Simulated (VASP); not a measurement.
Here is a VASP 6.6.1 calculation.

The input INCAR:

```
ALGO = Normal ; EDIFF = 1E-6
ENCUT = 400 ; GGA = CA
GGA_COMPAT = False ; ISIF = 2
ISMEAR = -1 ; ISPIN = 2
LASPH = True ; LCHARG = False
LORBIT = 11 ; LREAL = False
LWAVE = False ; MAGMOM = 0 0 0 0 0 0 0 0 0.3333 0.3333 0.3333 0.3333 0.3333 0.3333 0
NBANDS = 76 ; NELM = 200
PREC = Accurate ; SIGMA = 0.1
```

KPOINTS

```
k-points
0
Gamma
  4 4 4
```

POSCAR

```
Ca7S8
1.0
    0.0000000000      5.6932169200      5.6932169200
    5.6932169200      0.0000000000      5.6932169200
    5.6932169200      5.6932169200      0.0000000000
Ca S
7 8
Direct
    0.0000000000      0.0000000000      0.5000000000
    0.0000000000      0.5000000000      0.0000000000
    0.0000000000      0.5000000000      0.5000000000
    0.5000000000      0.0000000000      0.0000000000
    0.5000000000      0.0000000000      0.5000000000
    0.5000000000      0.5000000000      0.0000000000
    0.5000000000      0.5000000000      0.5000000000
    0.2500000000      0.2500000000      0.2500000000
    0.2576796640      0.2576796640      0.7423203360
    0.2576796640      0.7423203360      0.2576796640
    0.2576796640      0.7423203360      0.7423203360
    0.7423203360      0.2576796640      0.2576796640
    0.7423203360      0.2576796640      0.7423203360
    0.7423203360      0.7423203360      0.2576796640
    0.7500000000      0.7500000000      0.7500000000
```

Potentials or basis: VASP PAW LDA potentials, release 64 (Ca_sv, S).

Command:

```sh
$ cat potpaw_LDA.64/Ca_sv/POTCAR potpaw_LDA.64/S/POTCAR > POTCAR
$ mpirun -np 1 vasp_std > vasp.out
```

Q: What does it give for the net moment?

A: 0.00 μB per cell.

Q: Estimate the largest force.

A: 0.025 eV/Å.

Q: Estimate the band gap on the k mesh.

A: Zero (filled and empty bands overlap).

Forces in eV/Å, atoms in the order of the input:
```
Ca   0.000  0.000  0.000
Ca   0.000  0.000  0.000
Ca   0.000  0.000  0.000
Ca   0.000  0.000  0.000
Ca   0.000  0.000  0.000
Ca   0.000  0.000  0.000
Ca   0.000  0.000  0.000
S    0.000  0.000  0.000
S    0.000  0.000  0.025
S    0.000  0.025  0.000
S   -0.025  0.000  0.000
S    0.025  0.000  0.000
S    0.000 -0.025  0.000
S    0.000  0.000 -0.025
S    0.000  0.000  0.000
```

The LDA single point behind this (15 atoms in its input) took 15 min on one MPI rank of Intel Xeon 8259CL. The host was shared, so the time is rough.
